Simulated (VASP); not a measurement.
# VN2 (I4/mcm) in VASP: notebook

Runs on VN2. Level: r2SCAN. Tasks: single point.

Everything below comes from runs of VASP 6.6.1. Logs are shortened: lines on timing, memory, paths and dates and some standing lists are left out, and cuts for length are marked.

### 1 The cell of the first run

It takes space group I4/mcm (No. 140, tetragonal). Conventional cell: a = 4.293 Å, b = 4.293 Å, c = 4.914 Å, α = 90.00°, β = 90.00°, γ = 90.00°. Within 2.8 Å of V (site symmetry 422) lie 8 N at 2.12 Å and 2 V at 2.46 Å. N (site symmetry m2m) has 1 N at 1.39 Å within 1.9 Å.

### 2 Single point, r2SCAN

The input, POSCAR:

```
VN2
1.0
   -2.1464680937      2.1464680937      2.4568923196
    2.1464680937     -2.1464680937      2.4568923196
    2.1464680937      2.1464680937     -2.4568923196
V N
2 4
Direct
    0.2500000000      0.2500000000      0.0000000000
    0.7500000000      0.7500000000      0.0000000000
    0.1140815398      0.6140815398      0.7281630797
    0.6140815398      0.8859184602      0.5000000000
    0.8859184602      0.3859184602      0.2718369203
    0.3859184602      0.1140815398      0.5000000000
```

The input, INCAR.step1:

```
SYSTEM = VN2
ALGO = Normal
EDIFF = 1E-5
ENCUT = 910
GGA = PE
GGA_COMPAT = .False.
ISMEAR = 0
LASPH = .True.
LCHARG = .False.
LREAL = .False.
LWAVE = .True.
NBANDS = 32
NELM = 120
PREC = Accurate
SIGMA = 0.1
```

The input, INCAR.step2:

```
SYSTEM = VN2
ALGO = Normal
EDIFF = 1E-6
ENCUT = 910
GGA_COMPAT = .False.
ISIF = 2
ISMEAR = 0
ISTART = 1
LASPH = .True.
LCHARG = .False.
LMIXTAU = .True.
LREAL = .False.
LWAVE = .False.
METAGGA = R2SCAN
NBANDS = 32
NELM = 120
PREC = Accurate
SIGMA = 0.1
```

The input, KPOINTS:

```
k-points
0
Gamma
  12 12 12
  0 0 0
```

Potentials or basis: VASP PAW PBE potentials, release 64 (V_sv, N_h).

Run with:

```bash
cat potpaw_PBE.64/V_sv/POTCAR potpaw_PBE.64/N_h/POTCAR > POTCAR
cp INCAR.step1 INCAR
mpirun -np 1 vasp_std > vasp.out
cp INCAR.step2 INCAR
mpirun -np 1 vasp_std > vasp.out
```

OUTCAR:

```text
SYSTEM = VN2
   EDIFF = 1E-6
   ENCUT = 910
   ISIF = 2
   ISMEAR = 0
   ISTART = 1
   LASPH = .True.
   LREAL = .False.
   METAGGA = R2SCAN
   NELM = 120
   PREC = Accurate

 ion  position               nearest neighbor table
   1  0.250  0.250  0.000-   3 2.12   5 2.12   4 2.12   6 2.12   6 2.12   4 2.12   3 2.12   5 2.12
                             2 2.46   2 2.46
   2  0.750  0.750  0.000-   3 2.12   5 2.12   4 2.12   6 2.12   4 2.12   6 2.12   5 2.12   3 2.12
                             1 2.46   1 2.46
   3  0.114  0.614  0.728-   5 1.39   2 2.12   1 2.12   1 2.12   2 2.12
   4  0.614  0.886  0.500-   6 1.39   2 2.12   1 2.12   2 2.12   1 2.12
   5  0.886  0.386  0.272-   3 1.39   2 2.12   1 2.12   2 2.12   1 2.12
   6  0.386  0.114  0.500-   4 1.39   1 2.12   2 2.12   1 2.12   2 2.12

  LATTYP: Found a body centered tetragonal cell.
 ALAT       =     4.2929361874
 C/A-ratio  =     1.1446209365

  Lattice vectors:

 A1 = (  -2.1464680937,   2.1464680937,   2.4568923196)
 A2 = (   2.1464680937,  -2.1464680937,   2.4568923196)
 A3 = (   2.1464680937,   2.1464680937,  -2.4568923196)

Analysis of symmetry for initial positions (statically):
=====================================================================
 Subroutine PRICEL returns:
 Original cell was already a primitive cell.

 Routine SETGRP: Setting up the symmetry group for a
 body centered tetragonal supercell.

 Subroutine GETGRP returns: Found 16 space group operations
 (whereof  8 operations were pure point group operations)
 out of a pool of 16 trial point group operations.

The static configuration has the point symmetry C_4h.
 The point group associated with its full space group is D_4h.

Analysis of symmetry for dynamics (positions and initial velocities):
=====================================================================
 Subroutine PRICEL returns:
 Original cell was already a primitive cell.

 Routine SETGRP: Setting up the symmetry group for a
 body centered tetragonal supercell.

 Subroutine GETGRP returns: Found 16 space group operations
 (whereof  8 operations were pure point group operations)
 out of a pool of 16 trial point group operations.

The dynamic configuration has the point symmetry C_4h.
 The point group associated with its full space group is D_4h.

 Subroutine INISYM returns: Found 16 space group operations
 (whereof  8 operations are pure point group operations),
 and found     1 'primitive' translations

----------------------------------------------------------------------------------------

[... 105 lines left out ...]
   NFREE  =      0    steps in history (QN), initial steepest desc. (CG)
   ISIF   =      2    stress and relaxation
   ISYM   =      2    0-nonsym 1-usesym 2-fastsym
   POTIM  = 0.5000    time-step for ionic-motion
   TEBEG  =    0.0;   TEEND  =   0.0 temperature during run
   PSTRESS=    0.0 pullay stress
   NELECT =      46.0000    total number of electrons
   NUPDOWN=      -1.0000    fix difference up-down
   EMIN   =  10.00;   EMAX   =-10.00  energy-range for DOS
   EFERMI =   0.00;   METHOD = LEGACY
   ISMEAR =     0;   SIGMA  =   0.10  broadening in eV -4-tet -1-fermi 0-gaus
   EFERMI_NEDOS =   21; number of points for ismear=-14 and -15
   IALGO  =     38    algorithm
   IMIX   =      4    mixing-type and parameters
     AMIX     =   0.40;   BMIX     =  1.00
     AMIX_MAG =   1.60;   BMIX_MAG =  1.00
  volume/ion in A,a.u.               =       7.55        50.93
  Fermi-wavevector in a.u.,A,eV,Ry     =   1.645745  3.110006 36.851045  2.708475
  Thomas-Fermi vector in A             =   2.735490
   LORBIT       =      0    0 simple, 1 ext, 2 COOP (PROOUT), +10 PAW based schemes
   METAGGA = R2SCAN    functional components
   LHFCALC =     F    Hartree Fock is set to
   AEXX    =    0.0000 exact exchange contribution
   IVDW    =     0    specifies the selected vdW correction
   LEPSILON=     F    determine dielectric tensor
   LRPA    =     F    only Hartree local field effects (RPA)
 non-spin polarized calculation
 Gauss-broadening in eV      SIGMA  =   0.10
  energy-cutoff  :      910.00
  volume of cell :       45.28
 maximum number of plane-waves:      2845
   NGX = 19   NGY = 19   NGZ = 19

 number of electron      45.9999999 magnetization

 Free energy of the ion-electron system (eV)
  ---------------------------------------------------
  ext. energy  EPLUGINS =         0.00000000
  ---------------------------------------------------
  free energy    TOTEN  =       -67.84104891 eV

  energy without entropy =      -67.83226533  energy(sigma->0) =      -67.83665712

 E-fermi :  12.3329     XC(G=0): -14.7283

 val. band max:       12.3283097194   @ k =  -0.4167   0.4167   0.0000
 cond. band min:      12.3419762249   @ k =  -0.4167   0.4167   0.3333
 fundamental gap:      0.0136665055
 Fermi energy:        12.3328827523

 k-point     1 :       0.0000    0.0000    0.0000
  band No.  band energies     occupation
      1     -56.0013      2.00000
      2     -55.8146      2.00000
      3     -29.0137      2.00000
      4     -28.7287      2.00000
      5     -28.7287      2.00000
      6     -28.7226      2.00000
[... 829 lines left out ...]
     31      15.5316      0.00000
     32      16.2985      0.00000

 [... further k-points ...]

------------------------ aborting loop because EDIFF is reached ----------------------------------------

  FORCE on cell =-STRESS in cart. coord.  units (eV):
  Direction    XX          YY          ZZ          XY          YZ          ZX
  --------------------------------------------------------------------------------------
  -------------------------------------------------------------------------------------
  Total        0.2477618      0.2477618      0.3451462      0.0000000     -0.0000000      0.0000000
  in kB        8.7669785      8.7669785     12.2128967      0.0000000     -0.0000000      0.0000000
  external PRESSURE =       9.9156179 kB  Pullay stress =       0.0000000 kB

 VOLUME and BASIS-vectors are now :
 -----------------------------------------------------------------------------
  energy-cutoff  :      910.00
  volume of cell :       45.28
      direct lattice vectors                 reciprocal lattice vectors
    -2.146468094  2.146468094  2.456892320     0.000000000  0.232940802  0.203509122
     2.146468094 -2.146468094  2.456892320     0.232940802  0.000000000  0.203509122
     2.146468094  2.146468094 -2.456892320     0.232940802  0.232940802  0.000000000

 POSITION                                       TOTAL-FORCE (eV/Angst)
 -----------------------------------------------------------------------------------
      0.00000      0.00000      1.22845        -0.000000      0.000000      0.000000
      0.00000      0.00000      3.68534        -0.000000      0.000000      0.000000
      2.63621      0.48974     -0.00000        -0.033610     -0.033610      0.000000
      1.65672      0.48974      2.45689         0.033610     -0.033610      0.000000
     -0.48974      1.65672      2.45689         0.033610      0.033610     -0.000000
      0.48974      1.65672      0.00000        -0.033610      0.033610      0.000000
 -----------------------------------------------------------------------------------
    total drift:                               -0.000000     -0.000000      0.000000

  FREE ENERGIE OF THE ION-ELECTRON SYSTEM (eV)
  ---------------------------------------------------
  free  energy   TOTEN  =       -67.8410489089 eV

  energy  without entropy=      -67.8322653278  energy(sigma->0) =      -67.83665712
```

OUTCAR.step1:

```text
SYSTEM = VN2
   EDIFF = 1E-5
   ENCUT = 910
   GGA = PE
   ISMEAR = 0
   LASPH = .True.
   LREAL = .False.
   NELM = 120
[... 1079 lines left out ...]
      1.65672      0.48974      2.45689         0.054981     -0.054981      0.000000
     -0.48974      1.65672      2.45689         0.054981      0.054981      0.000000
      0.48974      1.65672      0.00000        -0.054981      0.054981     -0.000000
 -----------------------------------------------------------------------------------
    total drift:                               -0.000000     -0.000000      0.000000

  FREE ENERGIE OF THE ION-ELECTRON SYSTEM (eV)
  ---------------------------------------------------
  free  energy   TOTEN  =       -53.4002595560 eV

  energy  without entropy=      -53.3886890335  energy(sigma->0) =      -53.39447429
```

Wall time 26 min (1 thread of Intel Xeon Platinum 8488C (Sapphire Rapids), shared host); peak memory 0.56 GiB.

What came out:

```
Free energy            : -67.8410 eV
Pressure               : 1.0 GPa
Largest force          : 0.048 eV/Å
Band gap on the k mesh : zero (bands 23 and 24 overlap by 0.46 eV)
```

Forces in eV/Å, atoms in the order of the input:
```
V    0.000  0.000  0.000
V    0.000  0.000  0.000
N   -0.034 -0.034  0.000
N    0.034 -0.034  0.000
N    0.034  0.034  0.000
N   -0.034  0.034  0.000
```

Caveat: the PAW data sets were made with another functional, which shifts forces and pressure a little; the run has no spin polarisation. With open d or f shells a metallic result of r2SCAN can be an artefact of self-interaction; +U or a hybrid may open a gap.

### 3 Single point, r2SCAN

POSCAR is that of step 2.

The input, INCAR.step1:

```
ALGO = Normal
EDIFF = 1E-5
ENCUT = 910
GGA = PE
GGA_COMPAT = False
ISMEAR = 0
LASPH = True
LCHARG = False
LREAL = False
LWAVE = True
NBANDS = 32
NELM = 120
PREC = Accurate
SIGMA = 0.1
```

The input, INCAR.step2:

```
ALGO = Normal
EDIFF = 1E-6
ENCUT = 910
GGA_COMPAT = False
ISIF = 2
ISMEAR = 0
ISTART = 1
LASPH = True
LCHARG = False
LMIXTAU = True
LREAL = False
LWAVE = False
METAGGA = R2SCAN
NBANDS = 32
NELM = 120
PREC = Accurate
SIGMA = 0.1
```

The input, KPOINTS:

```
k-points
0
Gamma
  12 12 12
```

Potentials or basis: VASP PAW PBE potentials, release 64 (V_sv, N_h).

Run with:

```bash
cat potpaw_PBE.64/V_sv/POTCAR potpaw_PBE.64/N_h/POTCAR > POTCAR
cp INCAR.step1 INCAR
mpirun -np 1 vasp_std > vasp.out
cp INCAR.step2 INCAR
mpirun -np 1 vasp_std > vasp.out
```

It took 24 min on 1 thread of Intel Xeon Platinum 8488C (Sapphire Rapids), shared host; peak memory 0.56 GiB.

It converged, with:

- Free energy: -67.8410 eV
- Pressure: 1.0 GPa
- Largest force: 0.048 eV/Å
- Band gap on the k mesh: zero (bands 23 and 24 overlap by 0.46 eV)

Forces on the atoms (eV/Å):
```
V    0.000  0.000  0.000
V    0.000  0.000  0.000
N   -0.034 -0.034  0.000
N    0.034 -0.034  0.000
N    0.034  0.034  0.000
N   -0.034  0.034  0.000
```

Stress tensor (GPa, compression positive):
```
0.88 0.00 0.00
0.00 0.88 0.00
0.00 0.00 1.22
```

Levels at points of the mesh, in eV from the Fermi level:
```
           k point  band 19  band 20  band 21  band 22  band 23  band 24  band 25  band 26  band 27  band 28
(0.00, 0.00, 0.00)    -3.44    -3.16    -2.97    -2.76    -2.76     0.83     1.15     1.15     1.51     1.94
(0.50, 0.00, 0.00)    -3.63    -3.63    -3.33    -3.33     0.08     0.08     0.84     0.84     1.17     1.17
(0.50, 0.50, 0.00)    -5.20    -4.84    -3.01    -2.81    -1.51     0.04     1.01     1.17     1.94     2.37
(0.50, 0.50, 0.50)    -4.99    -2.18    -2.18    -0.38    -0.35    -0.05     0.01     0.05     2.05     2.09
```

Caveat: the PAW data sets were made with another functional, which shifts forces and pressure a little; the run has no spin polarisation. With open d or f shells a metallic result of r2SCAN can be an artefact of self-interaction; +U or a hybrid may open a gap.

### 4 Single point, r2SCAN (7.09 Å³/atom)

This run uses another cell than the first one, of 7.09 Å³/atom.

The input, POSCAR:

```
VN2
1.0
   -2.1056399782      2.1056399782      2.3999081224
    2.1056399782     -2.1056399782      2.3999081224
    2.1056399782      2.1056399782     -2.3999081224
V N
2 4
Direct
    0.2500000000      0.2500000000      0.0000000000
    0.7500000000      0.7500000000      0.0000000000
    0.1153652889      0.6153652889      0.7307305779
    0.6153652889      0.8846347111      0.5000000000
    0.8846347111      0.3846347111      0.2692694221
    0.3846347111      0.1153652889      0.5000000000
```

The input, INCAR.step1:

```
  PREC = Accurate
  ENCUT = 520
  ISMEAR = 0
  SIGMA = 0.1
  LREAL = False
  LASPH = True
  NELM = 60
  NBANDS = 32
  GGA = PE
  ALGO = Normal
  EDIFF = 1E-4
  LWAVE = True
  LCHARG = False
```

The input, INCAR.step2:

```
  PREC = Accurate
  ENCUT = 520
  EDIFF = 1E-6
  ISMEAR = 0
  SIGMA = 0.1
  LREAL = False
  LASPH = True
  NELM = 60
  ALGO = Normal
  ISIF = 2
  LWAVE = False
  LCHARG = True
  METAGGA = R2SCAN
  LMIXTAU = True
  LELF = True
  LVHAR = True
  NBANDS = 32
  ISTART = 1
```

The input, KPOINTS:

```
regular mesh
0
Gamma
  12 12 12
```

Potentials or basis: VASP PAW PBE potentials, release 64 (V_sv, N).

Run with:

```bash
cat potpaw_PBE.64/V_sv/POTCAR potpaw_PBE.64/N/POTCAR > POTCAR
cp INCAR.step1 INCAR
mpirun -np 1 vasp_std > vasp.out
cp INCAR.step2 INCAR
mpirun -np 1 vasp_std > vasp.out
```

It took 11 min on 1 thread of Intel Xeon 8259CL, shared host; peak memory 0.3 GiB.

It converged, with:

* Free energy: -67.5912 eV
* Pressure: 26.2 GPa
* Largest force: 0.073 eV/Å
* Band gap on the k mesh: zero (bands 23 and 24 overlap by 0.49 eV)

Forces in eV/Å, atoms in the order of the input:
```
V    0.000  0.000  0.000
V    0.000  0.000  0.000
N    0.052  0.052  0.000
N   -0.052  0.052  0.000
N   -0.052 -0.052  0.000
N    0.052 -0.052  0.000
```

Stress tensor (GPa, compression positive):
```
26.29  0.00  0.00
 0.00 26.29  0.00
 0.00  0.00 25.90
```

Levels at points of the mesh, in eV from the Fermi level:
```
           k point  band 21  band 22  band 23  band 24  band 25  band 26
(0.00, 0.00, 0.00)    -3.29    -3.02    -3.02     0.91     1.22     1.22
(0.50, 0.00, 0.00)    -3.67    -3.67     0.08     0.08     0.93     0.93
(0.50, 0.50, 0.00)    -3.31    -3.06    -1.70     0.06     1.09     1.27
(0.50, 0.50, 0.50)    -2.41    -0.48    -0.47    -0.06     0.05     0.13
```

Caveat: the cell stands under pressure; the PAW data sets were made with another functional, which shifts forces and pressure a little; the run has no spin polarisation. With open d or f shells a metallic result of r2SCAN can be an artefact of self-interaction; +U or a hybrid may open a gap.

### 5 Single point, r2SCAN (7.32 Å³/atom)

This run uses another cell than the first one, of 7.32 Å³/atom.

The input, POSCAR:

```
VN2
1.0
   -2.1263548635      2.1263548635      2.4284839739
    2.1263548635     -2.1263548635      2.4284839739
    2.1263548635      2.1263548635     -2.4284839739
V N
2 4
Direct
    0.2500000000      0.2500000000      0.0000000000
    0.7500000000      0.7500000000      0.0000000000
    0.1147506759      0.6147506759      0.7295013517
    0.6147506759      0.8852493241      0.5000000000
    0.8852493241      0.3852493241      0.2704986483
    0.3852493241      0.1147506759      0.5000000000
```

The input, INCAR.step1:

```
SYSTEM = VN2
PREC     = Accurate       ! precision mode
ENCUT    = 520            ! plane-wave cutoff, eV
ISMEAR   = 0              ! smearing method
SIGMA    = 0.1            ! smearing width, eV
LREAL    = .False.        ! projectors in reciprocal space
LASPH    = .True.         ! aspherical terms in the spheres
NELM     = 60             ! most SCF steps
NBANDS   = 32             ! bands
GGA      = PE             ! functional
ALGO     = Normal         ! electronic algorithm
EDIFF    = 1E-4           ! SCF threshold, eV
LWAVE    = .True.         ! write WAVECAR
LCHARG   = .False.        ! write CHGCAR
```

The input, INCAR.step2:

```
SYSTEM = VN2
PREC     = Accurate       ! precision mode
ENCUT    = 520            ! plane-wave cutoff, eV
EDIFF    = 1E-6           ! SCF threshold, eV
ISMEAR   = 0              ! smearing method
SIGMA    = 0.1            ! smearing width, eV
LREAL    = .False.        ! projectors in reciprocal space
LASPH    = .True.         ! aspherical terms in the spheres
NELM     = 60             ! most SCF steps
ALGO     = Normal         ! electronic algorithm
ISIF     = 2              ! what is computed and relaxed
LWAVE    = .False.        ! write WAVECAR
LCHARG   = .True.         ! write CHGCAR
METAGGA  = R2SCAN         ! meta-GGA
LMIXTAU  = .True.       
LELF     = .True.         ! ELF
LVHAR    = .True.       
NBANDS   = 32             ! bands
ISTART   = 1
```

The input, KPOINTS:

```
Automatic mesh
0
Gamma
  12 12 12
  0 0 0
```

Run with:

```bash
cat potpaw_PBE.64/V_sv/POTCAR potpaw_PBE.64/N/POTCAR > POTCAR
cp INCAR.step1 INCAR
mpirun -np 1 vasp_std > vasp.out
cp INCAR.step2 INCAR
mpirun -np 1 vasp_std > vasp.out
```

It took 17 min on 1 thread of Intel Xeon 8259CL, shared host; peak memory 0.3 GiB.

The run converged. Its results:

```
Free energy            : -67.7565 eV
Pressure               : 12.8 GPa
Largest force          : 0.074 eV/Å
Band gap on the k mesh : zero (bands 23 and 24 overlap by 0.48 eV)
```

Forces in eV/Å, atoms in the order of the input:
```
V    0.000  0.000  0.000
V    0.000  0.000  0.000
N    0.052  0.052  0.000
N   -0.052  0.052  0.000
N   -0.052 -0.052  0.000
N    0.052 -0.052  0.000
```

Stress tensor (GPa, compression positive):
```
12.97  0.00  0.00
 0.00 12.97  0.00
 0.00  0.00 12.56
```

Levels at points of the mesh, in eV from the Fermi level:
```csv
k point,band 21,band 22,band 23,band 24,band 25,band 26
"(0.00, 0.00, 0.00)",-3.13,-2.89,-2.89,0.87,1.18,1.18
"(0.50, 0.00, 0.00)",-3.50,-3.50,0.08,0.08,0.88,0.88
"(0.50, 0.50, 0.00)",-3.16,-2.93,-1.61,0.05,1.05,1.22
"(0.50, 0.50, 0.50)",-2.29,-0.43,-0.41,-0.05,0.03,0.09
```

Caveat: the cell stands under pressure; the PAW data sets were made with another functional, which shifts forces and pressure a little; the run has no spin polarisation. With open d or f shells a metallic result of r2SCAN can be an artefact of self-interaction; +U or a hybrid may open a gap.

### 6 Summary

```tsv
potentials or basis	cell	cutoff (eV)	gap on the mesh (eV)	pressure (GPa)	largest force (eV/Å)
VASP PAW PBE potentials, release 64 (V_sv, N_h)	a = 3.905 Å, angles 113.3, 113.3, 102.0°, 6 atoms, atomic positions A	910	none	1.0	0.05
VASP PAW PBE potentials, release 64 (V_sv, N)	a = 3.825 Å, angles 113.2, 113.2, 102.3°, 6 atoms, atomic positions B	520	none	26.2	0.07
VASP PAW PBE potentials, release 64 (V_sv, N)	a = 3.865 Å, angles 113.2, 113.2, 102.2°, 6 atoms, atomic positions C	520	none	12.8	0.07
```

Alike in all rows: task single point; level r2SCAN; no spin polarisation; k mesh 12 × 12 × 12; smearing gaussian 0.1 eV.

Caveats: the PAW data sets were made with another functional, which shifts forces and pressure a little; the run has no spin polarisation; the cell stands under pressure (at least some runs).

Absolute energies hang on the potentials; compare differences alone.
